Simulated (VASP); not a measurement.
# Zn15CdGe16As32 (P1) in VASP: further runs, part 2 of 2

VASP 6.6.1.

## 4. Single point, HSE06

Input file POSCAR:

```
Zn15CdGe16As32
1.0
   11.3448210000     -0.0011810000     -0.0002670000
   -0.0011820000     11.3392680000     -0.0002670000
   -0.0002610000     -0.0002610000     11.2010220000
Zn Ge As Cd
15 16 32 1
Direct
    0.9988920000      0.9999350000      0.0004920000
    0.9990420000      0.4996710000      0.0004180000
    0.4994100000      0.9998180000      0.0000680000
    0.4993160000      0.4996510000      0.0006520000
    0.0020320000      0.2502750000      0.2483640000
    0.9996720000      0.7487280000      0.2498820000
    0.4979200000      0.2469990000      0.2485100000
    0.4999660000      0.7494890000      0.2500160000
    0.2497150000      0.9991320000      0.7504940000
    0.2504340000      0.4989290000      0.7508490000
    0.7512610000      0.9974150000      0.7522770000
    0.7483000000      0.5012100000      0.7525210000
    0.2494420000      0.2499660000      0.5000680000
    0.2493090000      0.7499850000      0.5001850000
    0.7494090000      0.7499370000      0.5005060000
    0.0031270000      0.9981490000      0.4991530000
    0.0038890000      0.5031530000      0.5009940000
    0.4988210000      0.9983990000      0.5005100000
    0.4988040000      0.5028450000      0.4992430000
    0.2507510000      0.0005810000      0.2496400000
    0.2507240000      0.5007700000      0.2497730000
    0.7506910000      0.9988320000      0.2486680000
    0.7500570000      0.5030640000      0.2489000000
    0.2511030000      0.2507070000      0.0004010000
    0.2508920000      0.7506520000      0.9998800000
    0.7510120000      0.2508570000      0.0000760000
    0.7511390000      0.7503050000      0.9993940000
    0.0033620000      0.2510090000      0.7515630000
    0.0008500000      0.7508640000      0.7501390000
    0.4986120000      0.2501370000      0.7511810000
    0.5005580000      0.7507970000      0.7500260000
    0.1253890000      0.1249620000      0.1235070000
    0.1247680000      0.6247390000      0.1238430000
    0.6252420000      0.1245040000      0.1240220000
    0.6248720000      0.6261760000      0.1231490000
    0.1260880000      0.1246830000      0.6252390000
    0.1279660000      0.6266620000      0.6268280000
    0.6195930000      0.1181560000      0.6318490000
    0.6253310000      0.6251080000      0.6254770000
    0.3755390000      0.3746010000      0.1255790000
    0.3759000000      0.8750440000      0.1255010000
    0.8750700000      0.3754140000      0.1263590000
    0.8754600000      0.8737930000      0.1248020000
    0.3746890000      0.1249160000      0.3761810000
    0.3735600000      0.6272850000      0.3752880000
    0.8815290000      0.1192840000      0.3693620000
    0.8752540000      0.6257080000      0.3765010000
    0.1253250000      0.3750120000      0.3744610000
    0.1264770000      0.8728370000      0.3734130000
    0.6178580000      0.3804550000      0.3673760000
    0.6249450000      0.8743170000      0.3745580000
    0.3745670000      0.3750470000      0.6237850000
    0.3730760000      0.8734520000      0.6246280000
    0.8824340000      0.3830280000      0.6321120000
    0.8752180000      0.8748760000      0.6239630000
    0.1260830000      0.3757490000      0.8771780000
    0.1247610000      0.8758640000      0.8761650000
    0.6243500000      0.3749640000      0.8757800000
    0.6252050000      0.8750630000      0.8763540000
    0.3740270000      0.1246370000      0.8752160000
    0.3753320000      0.6245550000      0.8745850000
    0.8754470000      0.1253130000      0.8741750000
    0.8752120000      0.6247980000      0.8744840000
    0.7506210000      0.2516620000      0.5010990000
```

Input file INCAR.step1:

```
SYSTEM = Zn15CdGe16As32
  PREC = Accurate
  ENCUT = 520
  EDIFF = 1E-5
  ISMEAR = -1
  SIGMA = 0.05
  LREAL = Auto
  LASPH = .TRUE.
  NELM = 100
  ALGO = Normal
  ISIF = 2
  LWAVE = .TRUE.
  NBANDS = 326
  GGA = PE
  LUSENCCL = .FALSE.
```

Input file INCAR.step2:

```
SYSTEM = Zn15CdGe16As32
  PREC = Accurate
  ENCUT = 520
  EDIFF = 1E-6
  ISMEAR = -1
  SIGMA = 0.05
  LREAL = Auto
  LASPH = .TRUE.
  NELM = 100
  ALGO = Normal
  ISIF = 2
  LWAVE = .FALSE.
  LCHARG = .TRUE.
  GGA = PE
  LHFCALC = .TRUE.
  HFSCREEN = 0.2079
  PRECFOCK = Fast
  LELF = .TRUE.
  LVHAR = .TRUE.
  NBANDS = 326
  ISTART = 1
  LUSENCCL = .FALSE.
```

Input file KPOINTS:

```
Automatic mesh
0
G
  1 1 1
  0 0 0
```

Command:

```sh
cat potpaw_PBE.64/Zn/POTCAR potpaw_PBE.64/Ge_d/POTCAR potpaw_PBE.64/As/POTCAR potpaw_PBE.64/Cd/POTCAR > POTCAR
cp INCAR.step1 INCAR
mpirun -np 1 vasp_gam > vasp.out
cp INCAR.step2 INCAR
mpirun -np 1 vasp_gam > vasp.out
```

It took 16 min on 1 × NVIDIA H100 80GB with 1 thread of AMD EPYC 7R13 (Zen 3), shared host; peak memory 1.8 GiB.

The run converged. Its results:

```
Free energy            : -293.9265 eV
Pressure               : 1.4 GPa
Largest force          : 0.516 eV/Å
Band gap on the k mesh : 1.09 eV
```

Forces in eV/Å, atoms in the order of the input:
```
Zn   0.013  0.020 -0.015
Zn   0.005  0.020 -0.018
Zn   0.004  0.021 -0.027
Zn   0.011  0.028 -0.019
Zn   0.014 -0.006 -0.019
Zn   0.028  0.003 -0.023
Zn   0.012  0.015 -0.035
Zn   0.019  0.004 -0.024
Zn   0.018  0.006 -0.016
Zn   0.025  0.010 -0.022
Zn   0.013  0.000 -0.030
Zn   0.009  0.012 -0.014
Zn   0.001  0.016 -0.022
Zn   0.006  0.018 -0.025
Zn   0.007  0.018 -0.018
Ge  -0.064 -0.066 -0.017
Ge  -0.042 -0.082 -0.012
Ge  -0.068 -0.084  0.016
Ge  -0.045 -0.092 -0.022
Ge  -0.075 -0.055  0.001
Ge  -0.075 -0.035 -0.002
Ge  -0.046 -0.067 -0.019
Ge  -0.085 -0.073 -0.006
Ge  -0.049 -0.080 -0.007
Ge  -0.046 -0.077  0.002
Ge  -0.054 -0.081 -0.004
Ge  -0.052 -0.063  0.003
Ge  -0.080 -0.042  0.015
Ge  -0.067 -0.033 -0.001
Ge  -0.072 -0.055 -0.010
Ge  -0.075 -0.058  0.009
As   0.433  0.024  0.058
As   0.453  0.032  0.052
As   0.464  0.025  0.046
As   0.447  0.004  0.050
As  -0.376  0.005 -0.028
As  -0.396  0.005 -0.031
As  -0.367  0.031  0.001
As  -0.399  0.006 -0.023
As  -0.385  0.021 -0.007
As  -0.393  0.005 -0.025
As  -0.391  0.021 -0.024
As  -0.383  0.024 -0.005
As   0.012 -0.394 -0.021
As   0.015 -0.397 -0.039
As   0.036 -0.375 -0.010
As   0.012 -0.379 -0.012
As   0.016  0.464  0.050
As   0.019  0.455  0.034
As   0.055  0.508  0.075
As   0.016  0.442  0.048
As   0.451  0.036  0.052
As   0.477  0.052  0.057
As   0.424 -0.014  0.001
As   0.459  0.025  0.053
As   0.016 -0.411 -0.031
As   0.006 -0.397 -0.021
As   0.016 -0.391 -0.025
As   0.001 -0.381 -0.045
As   0.022  0.443  0.038
As   0.026  0.456  0.042
As   0.032  0.462  0.031
As   0.017  0.463  0.056
Cd  -0.027 -0.010 -0.018
```

Stress tensor (GPa, compression positive):
```
1.44 0.05 0.04
0.05 1.46 0.04
0.04 0.04 1.27
```

Levels at points of the mesh, in eV from the valence-band top:
| k point | band 286 | band 287 | band 288 | band 289 | band 290 | band 291 |
| --- | --- | --- | --- | --- | --- | --- |
| (0.00, 0.00, 0.00) | -0.08 | -0.08 | 0.00 | 1.09 | 1.33 | 1.33 |

Caveat: the k points lie up to 0.56 Å⁻¹ apart; the PAW data sets were made with another functional, which shifts forces and pressure a little.

## 5. The runs side by side

| level | cell | k mesh | grid for exact exchange (PRECFOCK) | share of exact exchange | screening parameter | gap on the mesh (eV) | pressure (GPa) | largest force (eV/Å) |
| --- | --- | --- | --- | --- | --- | --- | --- | --- |
| PBEsol | a = 11.344, b = 11.344, c = 11.192 Å, 64 atoms, atomic positions A | 1 × 1 × 1, shifted | - | - | - | 0.90 | 0.5 | 1.82 |
| PBEsol | a = 11.345, b = 11.339, c = 11.201 Å, 64 atoms, atomic positions B | 1 × 1 × 1, shifted | - | - | - | 0.90 | 0.3 | 0.02 |
| HSE06 | a = 11.345, b = 11.339, c = 11.201 Å, 64 atoms, atomic positions B | 1 × 1 × 1 | Fast | 0.25 | 0.2079 1/Å | 1.09 | 1.4 | 0.52 |

Alike in all rows: task single point; potentials or basis VASP PAW PBE potentials, release 64 (Zn, Ge_d, As, Cd); no spin polarisation; cutoff (eV) 520; smearing fermi-dirac 0.05 eV.

Caveats: all runs use coarse meshes; the PAW data sets were made with another functional, which shifts forces and pressure a little; a shifted mesh leaves out Γ, where band edges can lie (at least some runs).

Total energies depend on the potentials used, so only differences within one code and one set of settings carry meaning.
